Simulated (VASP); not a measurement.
Write the native input for VASP 6.6.1 that does the following.

* Task: single point
* Functional: PBE
* Potentials or basis: VASP PAW PBE potentials, release 64 (Zn, P, Ca_sv)
* Cutoff: 520 eV
* k mesh: 2 × 2 × 2
* Occupations: fermi-dirac, width 0.1 eV
* Spin: no spin polarisation
* Dipole correction: no
* Further INCAR settings: LREAL = Auto; ALGO = Fast; EDIFF = 1e-06; NBANDS = 98

The structure of Ca3Zn8P8 (a cell with a defect) lies in POSCAR:

```
Ca3Zn8P8
1.0
    4.0696161400      7.0487819200      0.0000000000
   -4.0696160000      7.0487818400      0.0000000000
    0.0000000000      0.0000000000      6.8895240000
Zn P Ca
8 8 3
Direct
    0.1550519511      0.1663572000      0.6239836018
    0.3428006936      0.3335116226      0.3661055539
    0.1521861893      0.6802741026      0.6286447366
    0.3438499472      0.8237367592      0.3571476056
    0.6562849913      0.1767891598      0.6347345622
    0.8468883440      0.3329103958      0.3722074268
    0.6552334841      0.6680538809      0.6437013646
    0.8440286983      0.8218659483      0.3768797380
    0.1786961757      0.1630694003      0.2511182195
    0.3085208025      0.3480336320      0.7165865160
    0.1712941962      0.6625471852      0.2604622613
    0.3229178087      0.8411446010      0.7241469803
    0.6905647261      0.1570038439      0.2842473587
    0.8277876147      0.3343069315      0.7403867089
    0.6761687774      0.6645099612      0.2766986515
    0.8203698116      0.8422488082      0.7497716823
    0.0132772063     -0.0072370138      0.0007957008
   -0.0141736805      0.5064715101      0.0000627039
    0.4995066726      0.0738790630      0.0004380564
```

These files were run (other wordings do the same):

INCAR

```
ALGO = Fast
EDIFF = 1E-6
ENCUT = 520
GGA = PE
ISIF = 2
ISMEAR = -1
LASPH = T
LCHARG = F
LREAL = Auto
LWAVE = F
NBANDS = 98
NELM = 100
PREC = Accurate
SIGMA = 0.1
```

KPOINTS

```
k-points
0
Gamma
  2 2 2
```

Potentials or basis: VASP PAW PBE potentials, release 64 (Zn, P, Ca_sv).

Command:

```sh
$ cat potpaw_PBE.64/Zn/POTCAR potpaw_PBE.64/P/POTCAR potpaw_PBE.64/Ca_sv/POTCAR > POTCAR
$ mpirun -np 1 vasp_std > vasp.out
```

Results of the run:

```yaml
Pressure: -1.1 GPa
Largest_force: 1.003 eV/Å
Band_gap_on_the_k_mesh: zero (bands 83 and 84 overlap by 0.78 eV)
```

Caveat: the k points lie up to 0.46 Å⁻¹ apart, too coarse for converged energies and pressures of a metal.

Run time: 20 min on 1 thread of Intel(R) Xeon(R) Platinum 8559C (Emerald Rapids) (shared host), peak memory 0.6 GiB.
